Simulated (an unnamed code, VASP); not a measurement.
**Two plane-wave programs on C**

INCAR

```
PREC = Accurate
ENCUT = 520
EDIFF = 1E-6
ISMEAR = 0
SIGMA = 0.05
LREAL = F
LASPH = T
NELM = 100
ALGO = Normal
ISIF = 2
LWAVE = F
LCHARG = F
GGA = PE
IVDW = 12
NBANDS = 11
```

The input KPOINTS:

```
regular mesh
0
Gamma
  15 15 15
```

Contents of POSCAR:

```
C
1.0
    1.2324809262      0.7115731945      3.3609366220
   -1.2324809262      0.7115731945      3.3609366220
    0.0000000000     -1.4231463891      3.3609366220
C
2
Direct
    0.1771804014      0.1771804014      0.1666403754
    0.8228195986      0.8228195986      0.8333596246
```

Input for the unnamed code:

```yaml
crystal:
  lattice:
    - [1.2324809262, 0.7115731945, 3.360936622]
    - [-1.2324809262, 0.7115731945, 3.360936622]
    - [0.0, -1.4231463891, 3.360936622]
  atoms:
    - { symbol: C, position: [0.1771804014, 0.1771804014, 0.1666403754] }
    - { symbol: C, position: [0.8228195986, 0.8228195986, 0.8333596246] }
basis:
  ecutwfc: 520.0
kpoints:
  mp_grid: { grid: [15, 15, 15] }
hamiltonian:
  xc: pbe
  pseudopotentials: { kind: paw, paw: { folder: soft_1 } }
  dispersion: d3bj
scf:
  occupations: { method: gaussian, width: 0.05 }
output:
  forces: true
  stress: true
  eigenvalues: true
```

Change from the starting cell: mode 4 frozen in at +0.071 Å and mode 6 at +0.015 Å (largest displacements).

Alike in both runs: task single point; functional PBE; dispersion D3(BJ); k mesh 15 × 15 × 15; occupations gaussian, width 0.05 eV; no spin polarisation.

```csv
,VASP,unnamed code
version,VASP 6.6.1,unnamed code
potentials or method,"VASP PAW PBE potentials, release 64 (C)","scalar-relativistic, plane waves, PAW"
plane-wave cutoff (eV),520,520
valence electrons in the cell,8,8
```

|  | VASP | unnamed code | unnamed code less VASP |
| --- | --- | --- | --- |
| gap on the k mesh at the Fermi level (eV) | 0.16 | 0.16 | -0.001 |
| least direct gap on the mesh (eV) | 0.16 | 0.16 | -0.001 |
| pressure (GPa) | -0.3 | -0.7 | -0.45 |
| traceless stress, the component that is largest in VASP (GPa) | 3.96 | 3.63 | -0.324 |
| rms of the force components (eV/Å) | 1.607 | 1.610 | +0.0033 |

Atom by atom the forces differ by 0.006 eV/Å (rms over components).

Run times:

|  | unnamed code | VASP |
| --- | --- | --- |
| wall time | 4.8 s | not given |
| run on | 1 thread | 1 core |
| processor | AMD EPYC 9R45 (Zen 5) | AMD EPYC 9R45 (Zen 5) |
| launch command | `dft run input.yaml --threads 1 --pin off --max-ram 2048MiB --backend cpu --events-out ev --progress --plain --runs-dir out` | `mpirun -np 1 vasp_std > vasp.out` |

Each time is that of a single run on a host shared with other jobs, which can slow it. A run may also have computed things that aren't shown. The unnamed code was a development build.
